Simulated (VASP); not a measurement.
ZrIn: electric field gradients with LDA+U

The system is ZrIn.

```xyz
2
Lattice="2.4978 0.0000 0.0000 0.0000 2.4978 0.0000 0.0000 0.0000 3.8728" Properties=species:S:1:pos:R:3 pbc="T T T"
Zr    0.0000    0.0000    0.0000
In    1.2489    1.2489    1.9364
```

| Item | Value |
| --- | --- |
| Program | VASP 6.6.1 |
| Task | electric field gradients |
| Functional | LDA |
| Potentials or basis | VASP PAW LDA potentials, release 64 (Zr_sv, In_d) |
| Cutoff | 400 eV |
| k mesh | 12 × 12 × 8 |
| Occupations | fermi-dirac, width 0.05 eV |
| Spin | no spin polarisation |
| Hubbard terms | Zr d U = 3.0 eV |
| Dipole correction | no |
| Further INCAR settings | ALGO = Normal; EDIFF = 1e-08; NBANDS = 20 |

* Pressure: 202.6 GPa
* Band gap on the k mesh: zero (an odd number of electrons rules out a gap without spin polarisation)
* Largest electric field gradient by atom: Zr -67.4; In -232.9 V/Å²

Stress tensor (GPa, compression positive):
```
203.87   0.00   0.00
  0.00 203.87   0.00
  0.00   0.00 200.18
```

Levels at points of the mesh, in eV from the Fermi level:
| k point | band 10 | band 11 | band 12 | band 13 | band 14 | band 15 | band 16 | band 17 |
| --- | --- | --- | --- | --- | --- | --- | --- | --- |
| (0.00, 0.00, 0.00) | -12.89 | -3.12 | -2.88 | -0.02 | 5.55 | 5.55 | 9.25 | 10.43 |
| (0.50, 0.00, 0.00) | -7.39 | -5.29 | -4.47 | -1.72 | 2.91 | 5.81 | 8.12 | 10.52 |
| (0.50, 0.50, 0.00) | -5.90 | -0.95 | -0.95 | 0.01 | 0.01 | 1.44 | 5.00 | 8.72 |
| (0.00, 0.00, 0.50) | -9.83 | -6.21 | -3.45 | -1.57 | 3.29 | 3.29 | 9.12 | 11.09 |
| (0.50, 0.00, 0.50) | -7.70 | -4.49 | -1.35 | 0.61 | 3.13 | 3.68 | 6.20 | 7.65 |
| (0.50, 0.50, 0.50) | -6.57 | -5.23 | -5.23 | 2.10 | 3.13 | 6.72 | 7.55 | 7.55 |

Electric field gradients, principal values (V/Å²):
```tsv
atom	least	middle	greatest (by size)
1 Zr	33.707	33.707	-67.413
2 In	116.465	116.465	-232.930
```

Eigenvalues of the final occupation matrices:
```
    site  spin  trace               eigenvalues
site 1 d     1   1.36  0.23 0.24 0.24 0.28 0.36
site 1 d     2   1.36  0.23 0.24 0.24 0.28 0.36
```

Wall time 53 s on 1 thread of Intel Xeon 8481C, on a shared host, peak memory 0.15 GiB.

Caveat: the cell stands under pressure; without QUAD_EFG the Cq values of the log hold for a quadrupole moment of 1 mb, not for the nuclei; spin-orbit coupling is left out, which moves the levels of the heavy elements; U without spin polarisation on a metal has little footing; the U is typed as a test and isn't derived for this compound.
